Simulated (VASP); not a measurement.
Input of a VASP 6.6.1 run:

The input INCAR:

```
SYSTEM = CoO
PREC = Accurate
ENCUT = 520
EDIFF = 1E-6
ISMEAR = 0
SIGMA = 0.15
LREAL = .False.
LASPH = .True.
NELM = 150
ALGO = Normal
ISIF = 2
LWAVE = .False.
LCHARG = .False.
ISPIN = 2
MAGMOM = 2.57 0.32
LORBIT = 11
LMAXMIX = 4
GGA = PS
NBANDS = 18
KPAR = 2
```

File KPOINTS:

```
regular mesh
0
Gamma
  16 16 16
  0 0 0
```

Contents of POSCAR:

```
CoO
1.0
   -1.4734932815      1.4734932815      2.0833044356
    1.4734932815     -1.4734932815      2.0833044356
    1.4734932815      1.4734932815     -2.0833044356
Co O
1 1
Direct
    0.0302440758     -0.0227640951      0.0701574191
    0.4697559242      0.5227640951     -0.0701574191
```

Potentials or basis: VASP PAW PBE potentials, release 64 (Co, O).

The run is started by

```console
$ cat potpaw_PBE.64/Co/POTCAR potpaw_PBE.64/O/POTCAR > POTCAR
$ mpirun -np 2 vasp_std > vasp.out
```

(1) Estimate the pressure.

(2) Estimate the net moment.

(3) Estimate the site moments.

## Answers

(1) 16.1 GPa.

(2) 2.57 μB per cell.

(3) Co +2.22; O +0.28 μB.

Caveat: the cell differs from its parent crystal (atom 2 moved 0.45 Å); the stress differs along the axes, from 10 to 22 GPa; the PAW data sets were made with another functional, which shifts forces and pressure a little; a cell with one magnetic atom can't hold antiferromagnetic order, which such compounds often take.

Timing: the PBEsol single point behind this (2 atoms in its input) took 5.3 min (wall time) on 2 MPI ranks of Intel Xeon 6975P-C (Granite Rapids). The host was shared with other jobs, which can slow a run.
